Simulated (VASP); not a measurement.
# CdS (F-43m) in VASP: further runs

The runs below take CdS through single point, with PBE, r2SCAN, LDA.

All numbers are computed with VASP 6.6.1; they aren't measurements. Logs are shortened: lines on timing, memory, paths and dates and some standing lists are left out, and cuts for length are marked.

**1. The cell of the first run**

The structure is cubic, space group F-43m (No. 216). Conventional cell: a = 5.878 Å, b = 5.878 Å, c = 5.878 Å, α = 90.00°, β = 90.00°, γ = 90.00°. Cd (site symmetry -43m) has 4 S at 2.55 Å within 3.4 Å. Within 3.4 Å of S (site symmetry -43m) lie 4 Cd at 2.55 Å.

**2. Single point, PBE**

INCAR reads:

```
SYSTEM = CdS
PREC = Accurate
ENCUT = 500
EDIFF = 1E-6
ISMEAR = 0
SIGMA = 0.01
LREAL = .FALSE.
LASPH = .TRUE.
NELM = 120
ALGO = Normal
ISIF = 2
LWAVE = .FALSE.
LCHARG = .FALSE.
GGA = PE
NBANDS = 16
GGA_COMPAT = .FALSE.
```

KPOINTS reads:

```
regular mesh
0
G
  8 8 8
  0 0 0
```

POSCAR reads:

```
CdS
1.0
    0.0000000000      2.9392148430      2.9392148430
    2.9392148430      0.0000000000      2.9392148430
    2.9392148430      2.9392148430      0.0000000000
Cd S
1 1
Direct
    0.0000000000      0.0000000000      0.0000000000
    0.2500000000      0.2500000000      0.2500000000
```

Potentials or basis: VASP PAW PBE potentials, release 64 (Cd, S).

Started as:

```bash
cat potpaw_PBE.64/Cd/POTCAR potpaw_PBE.64/S/POTCAR > POTCAR
mpirun -np 1 vasp_std > vasp.out
```

OUTCAR:

```text
SYSTEM = CdS
   PREC = Accurate
   ENCUT = 500
   EDIFF = 1E-6
   ISMEAR = 0
   LREAL = .FALSE.
   LASPH = .TRUE.
   NELM = 120
   ISIF = 2
   GGA = PE

 ion  position               nearest neighbor table
   1  0.000  0.000  0.000-   2 2.55   2 2.55   2 2.55   2 2.55
   2  0.250  0.250  0.250-   1 2.55   1 2.55   1 2.55   1 2.55

  LATTYP: Found a face centered cubic cell.
 ALAT       =     5.8784296860

  Lattice vectors:

 A1 = (   0.0000000000,   2.9392148430,   2.9392148430)
 A2 = (   2.9392148430,   0.0000000000,   2.9392148430)
 A3 = (   2.9392148430,   2.9392148430,   0.0000000000)

Analysis of symmetry for initial positions (statically):
=====================================================================
 Subroutine PRICEL returns:
 Original cell was already a primitive cell.

 Routine SETGRP: Setting up the symmetry group for a
 face centered cubic supercell.

 Subroutine GETGRP returns: Found 24 space group operations
 (whereof 24 operations were pure point group operations)
 out of a pool of 48 trial point group operations.

The static configuration has the point symmetry T_d .

Analysis of symmetry for dynamics (positions and initial velocities):
=====================================================================
 Subroutine PRICEL returns:
 Original cell was already a primitive cell.

 Routine SETGRP: Setting up the symmetry group for a
 face centered cubic supercell.

 Subroutine GETGRP returns: Found 24 space group operations
 (whereof 24 operations were pure point group operations)
 out of a pool of 48 trial point group operations.

The dynamic configuration has the point symmetry T_d .

 Subroutine INISYM returns: Found 24 space group operations
 (whereof 24 operations are pure point group operations),
 and found     1 'primitive' translations

----------------------------------------------------------------------------------------

                                     Primitive cell

  volume of cell :      50.7837

  direct lattice vectors                    reciprocal lattice vectors
     0.000000000  2.939214843  2.939214843    -0.170113458  0.170113458  0.170113458
     2.939214843  0.000000000  2.939214843     0.170113458 -0.170113458  0.170113458
     2.939214843  2.939214843  0.000000000     0.170113458  0.170113458 -0.170113458

  length of vectors
     4.156677494  4.156677494  4.156677494     0.294645152  0.294645152  0.294645152

  position of ions in fractional coordinates (direct lattice)
     0.000000000  0.000000000  0.000000000
     0.250000000  0.250000000  0.250000000

  ion indices of the primitive-cell ions
   primitive index   ion index
                 1           1
                 2           2

----------------------------------------------------------------------------------------

 KPOINTS: regular mesh

Automatic generation of k-mesh.
 Grid dimensions read from file:
 generate k-points for:    8    8    8

 Generating k-lattice:

  Cartesian coordinates                     Fractional coordinates (reciprocal lattice)
    -0.021264182  0.021264182  0.021264182     0.125000000  0.000000000  0.000000000
     0.021264182 -0.021264182  0.021264182     0.000000000  0.125000000  0.000000000
     0.021264182  0.021264182 -0.021264182     0.000000000  0.000000000  0.125000000

  Length of vectors
     0.036830644  0.036830644  0.036830644

  Shift w.r.t. Gamma in fractional coordinates (k-lattice)
     0.000000000  0.000000000  0.000000000

 Subroutine IBZKPT returns following result:
 ===========================================

 Found     29 irreducible k-points:

 Following reciprocal coordinates:
            Coordinates               Weight
  0.000000  0.000000  0.000000      1.000000
  0.125000  0.000000  0.000000      8.000000
  0.250000  0.000000  0.000000      8.000000
  0.375000  0.000000  0.000000      8.000000
  0.500000  0.000000  0.000000      4.000000
  0.125000  0.125000  0.000000      6.000000
[... 16 lines left out ...]
  0.500000  0.250000  0.125000     48.000000
 -0.375000  0.250000  0.125000     24.000000
 [... further k-points ...]
   k-points           NKPTS =     29   k-points in BZ     NKDIM =     29   number of bands    NBANDS=     16
   number of dos      NEDOS =    301   number of ions     NIONS =      2
   total plane-waves  NPLWV =  27000
   dimension x,y,z NGX =    30 NGY =   30 NGZ =   30
   dimension x,y,z NGXF=    60 NGYF=   60 NGZF=   60
   ions per type =               1   1
   NGX,Y,Z   is equivalent  to a cutoff of  12.00, 12.00, 12.00 a.u.
   NGXF,Y,Z  is equivalent  to a cutoff of  24.00, 24.00, 24.00 a.u.
 SYSTEM =  CdS
   PREC   = accura    normal or accurate (medium, high low for compatibility)
   ISTART =      0    job   : 0-new  1-cont  2-samecut
   ICHARG =      2    charge: 1-file 2-atom 10-const
   ISPIN  =      1    spin polarized calculation?
   LNONCOLLINEAR =      F non collinear calculations
   LSORBIT =      F    spin-orbit coupling
   LASPH  =      T    aspherical Exc in radial PAW
   ENCUT  =  500.0 eV  36.75 Ry    6.06 a.u.   7.58  7.58  7.58*2*pi/ulx,y,z
   NELM   =    120;   NELMIN=  2; NELMDL= -5     # of ELM steps
   EDIFF  = 0.1E-05   stopping-criterion for ELM
   LREAL  =      F    real-space projection
   EDIFFG = 0.1E-04   stopping-criterion for IOM
   NSW    =      0    number of steps for IOM
   IBRION =     -1    ionic relax: 0-MD 1-quasi-New 2-CG
   NFREE  =      0    steps in history (QN), initial steepest desc. (CG)
   ISIF   =      2    stress and relaxation
   ISYM   =      2    0-nonsym 1-usesym 2-fastsym
   POTIM  = 0.5000    time-step for ionic-motion
   TEBEG  =    0.0;   TEEND  =   0.0 temperature during run
   PSTRESS=    0.0 pullay stress
   NELECT =      18.0000    total number of electrons
   NUPDOWN=      -1.0000    fix difference up-down
   EMIN   =  10.00;   EMAX   =-10.00  energy-range for DOS
   EFERMI =   0.00;   METHOD = LEGACY
   ISMEAR =     0;   SIGMA  =   0.01  broadening in eV -4-tet -1-fermi 0-gaus
   EFERMI_NEDOS =   21; number of points for ismear=-14 and -15
   IALGO  =     38    algorithm
   IMIX   =      4    mixing-type and parameters
     AMIX     =   0.40;   BMIX     =  1.00
     AMIX_MAG =   1.60;   BMIX_MAG =  1.00
  volume/ion in A,a.u.               =      25.39       171.35
  Fermi-wavevector in a.u.,A,eV,Ry     =   1.158575  2.189390 18.263062  1.342297
  Thomas-Fermi vector in A             =   2.295176
   LORBIT       =      0    0 simple, 1 ext, 2 COOP (PROOUT), +10 PAW based schemes
   GGA     = PE    functional components
   LHFCALC =     F    Hartree Fock is set to
   AEXX    =    0.0000 exact exchange contribution
   IVDW    =     0    specifies the selected vdW correction
   LEPSILON=     F    determine dielectric tensor
   LRPA    =     F    only Hartree local field effects (RPA)
 non-spin polarized calculation
 Gauss-broadening in eV      SIGMA  =   0.01
  energy-cutoff  :      500.00
  volume of cell :       50.78
 maximum number of plane-waves:      1308
   NGX = 15   NGY = 15   NGZ = 15

 number of electron      17.9999992 magnetization

 Free energy of the ion-electron system (eV)
  ---------------------------------------------------
  ext. energy  EPLUGINS =         0.00000000
  ---------------------------------------------------
  free energy    TOTEN  =        -6.13917108 eV

  energy without entropy =       -6.13917108  energy(sigma->0) =       -6.13917108

 E-fermi :   1.2389     XC(G=0):  -9.0411

 val. band max:        1.1177335673   @ k =   0.0000   0.0000   0.0000
 cond. band min:       2.2158845883   @ k =   0.0000   0.0000   0.0000
 fundamental gap:      1.0981510210
 Fermi energy:         1.2388628696

 k-point     1 :       0.0000    0.0000    0.0000
  band No.  band energies     occupation
      1     -11.1119      2.00000
      2      -6.5290      2.00000
      3      -6.5290      2.00000
      4      -6.5290      2.00000
      5      -6.0804      2.00000
      6      -6.0804      2.00000
[... 8 lines left out ...]
     15      12.5624      0.00000
     16      12.5624      0.00000

 k-point     2 :       0.1250    0.0000    0.0000
  band No.  band energies     occupation
      1     -11.0530      2.00000
      2      -6.5078      2.00000
      3      -6.5078      2.00000
      4      -6.4762      2.00000
      5      -6.0813      2.00000
      6      -6.0813      2.00000
[... 8 lines left out ...]
     15      11.9743      0.00000
     16      13.0266      0.00000

 k-point     3 :       0.2500    0.0000    0.0000
  band No.  band energies     occupation
      1     -10.9099      2.00000
      2      -6.4620      2.00000
      3      -6.4620      2.00000
      4      -6.2898      2.00000
      5      -6.0762      2.00000
      6      -6.0762      2.00000
[... 8 lines left out ...]
     15      11.7402      0.00000
     16      12.3943      0.00000

 k-point     4 :       0.3750    0.0000    0.0000
  band No.  band energies     occupation
      1     -10.7669      2.00000
      2      -6.4267      2.00000
      3      -6.4267      2.00000
      4      -6.0575      2.00000
      5      -6.0575      2.00000
      6      -5.9553      2.00000
[... 8 lines left out ...]
     15      12.5784      0.00000
     16      12.5784      0.00000
[... 324 lines left out ...]
 k-point    22 :       0.3750    0.2500    0.1250
  band No.  band energies     occupation
      1     -10.8049      2.00000
      2      -6.4124      2.00000
      3      -6.3881      2.00000
      4      -6.2281      2.00000
      5      -6.0716      2.00000
      6      -6.0220      2.00000
[... 8 lines left out ...]
     15      13.0774      0.00000
     16      14.9173      0.00000

 k-point    23 :       0.5000    0.2500    0.1250
  band No.  band energies     occupation
      1     -10.6925      2.00000
      2      -6.3789      2.00000
      3      -6.3548      2.00000
      4      -6.1397      2.00000
      5      -6.0486      2.00000
      6      -5.7987      2.00000
[... 8 lines left out ...]
     15      13.8435      0.00000
     16      14.1520      0.00000

 k-point    24 :      -0.3750    0.2500    0.1250
  band No.  band energies     occupation
      1     -10.6466      2.00000
      2      -6.3743      2.00000
      3      -6.3391      2.00000
      4      -6.1034      2.00000
      5      -6.0550      2.00000
      6      -5.6133      2.00000
[... 8 lines left out ...]
     15      13.3569      0.00000
     16      14.2119      0.00000

 [... further k-points ...]

------------------------ aborting loop because EDIFF is reached ----------------------------------------

  FORCE on cell =-STRESS in cart. coord.  units (eV):
  Direction    XX          YY          ZZ          XY          YZ          ZX
  --------------------------------------------------------------------------------------
  -------------------------------------------------------------------------------------
  Total        0.5389289      0.5389289      0.5389289     -0.0000000     -0.0000000      0.0000000
  in kB       17.0027054     17.0027054     17.0027054     -0.0000000     -0.0000000      0.0000000
  external PRESSURE =      17.0027054 kB  Pullay stress =       0.0000000 kB

 VOLUME and BASIS-vectors are now :
 -----------------------------------------------------------------------------
  energy-cutoff  :      500.00
  volume of cell :       50.78
      direct lattice vectors                 reciprocal lattice vectors
     0.000000000  2.939214843  2.939214843    -0.170113458  0.170113458  0.170113458
     2.939214843  0.000000000  2.939214843     0.170113458 -0.170113458  0.170113458
     2.939214843  2.939214843  0.000000000     0.170113458  0.170113458 -0.170113458

 POSITION                                       TOTAL-FORCE (eV/Angst)
 -----------------------------------------------------------------------------------
      0.00000      0.00000      0.00000         0.000000      0.000000     -0.000000
      1.46961      1.46961      1.46961        -0.000000     -0.000000      0.000000
 -----------------------------------------------------------------------------------
    total drift:                                0.000000      0.000000     -0.000000

  FREE ENERGIE OF THE ION-ELECTRON SYSTEM (eV)
  ---------------------------------------------------
  free  energy   TOTEN  =        -6.1391710776 eV

  energy  without entropy=       -6.1391710776  energy(sigma->0) =       -6.13917108
```

It took 18 s on 1 thread of Intel Xeon 8481C, shared host; peak memory 0.17 GiB.

Results:

```
Free energy            : -6.1392 eV
Pressure               : 1.7 GPa
Band gap on the k mesh : 1.10 eV
```

Levels at points of the mesh, in eV from the valence-band top:
| k point | band 5 | band 6 | band 7 | band 8 | band 9 | band 10 | band 11 | band 12 | band 13 | band 14 |
| --- | --- | --- | --- | --- | --- | --- | --- | --- | --- | --- |
| (0.00, 0.00, 0.00) | -7.20 | -7.20 | 0.00 | 0.00 | 0.00 | 1.10 | 6.55 | 6.55 | 6.55 | 11.31 |
| (0.50, 0.00, 0.00) | -7.16 | -6.84 | -4.26 | -0.72 | -0.72 | 2.98 | 7.01 | 7.01 | 7.41 | 11.02 |
| (0.50, 0.50, 0.00) | -7.12 | -6.78 | -3.85 | -1.80 | -1.80 | 3.59 | 4.32 | 9.14 | 10.64 | 10.64 |

Caveat: the structure was generated, so it needn't be the stable form of CdS.

(Continued in part 2 of 2.)
